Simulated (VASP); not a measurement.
The system is Ni.

```
CELL_PARAMETERS angstrom
0.00000 1.76194 1.76194
1.76194 0.00000 1.76194
1.76194 1.76194 0.00000
ATOMIC_POSITIONS crystal
Ni 0.00000 0.00000 0.00000
```

| Item | Value |
| --- | --- |
| Program | VASP 6.6.1 |
| Task | relaxation of volume and atoms at fixed shape |
| Functional | r2SCAN |
| Dispersion | D4 |
| Potentials or basis | VASP PAW PBE potentials, release 64 (Ni) |
| Cutoff | 660 eV |
| k mesh | 8 × 8 × 8 |
| Occupations | fermi-dirac, width 0.05 eV |
| Spin | collinear spin, ferromagnetic start |
| Starting moments | [1.5] μB |

At the start: pressure -9.9 GPa; volume 10.94 Å³/atom.

Question: How do energy, volume and symmetry change on relaxing?

Answer: Over 3 steps the energy falls by 17.0 meV/atom and the volume is 10.42 Å³/atom (-4.7 %); space group Fm-3m (No. 225, to 0.1 Å) before and after; moment 0.70 μB per cell.

The path:
| step | energy change (eV) | largest force (eV/Å) | pressure (GPa) | volume (Å³) |
| --- | --- | --- | --- | --- |
| 1 | 0.0000 | 0.0000 | -9.94 | 10.94 |
| 2 | 0.0033 | 0.0000 | 13.17 | 9.90 |
| 3 | -0.0170 | 0.0000 | -0.14 | 10.42 |

Final structure:
```yaml
crystal:
  lattice:
    - [0.00000, 1.73375, 1.73375]
    - [1.73375, 0.00000, 1.73375]
    - [1.73375, 1.73375, 0.00000]
  atoms:
    - { symbol: Ni, position: [0.00000, 0.00000, 0.00000] }
```

Caveat: the k points lie up to 0.39 Å⁻¹ apart in the final cell; the PAW data sets were made with another functional, which shifts forces and pressure a little.

Timing: the r2SCAN+D4 cell relaxation behind this took 2.3 min (wall time) on one MPI rank of Intel Xeon 8481C. Command: `mpirun -np 1 vasp_std > vasp.out`. The host was shared with other jobs, which can slow a run.
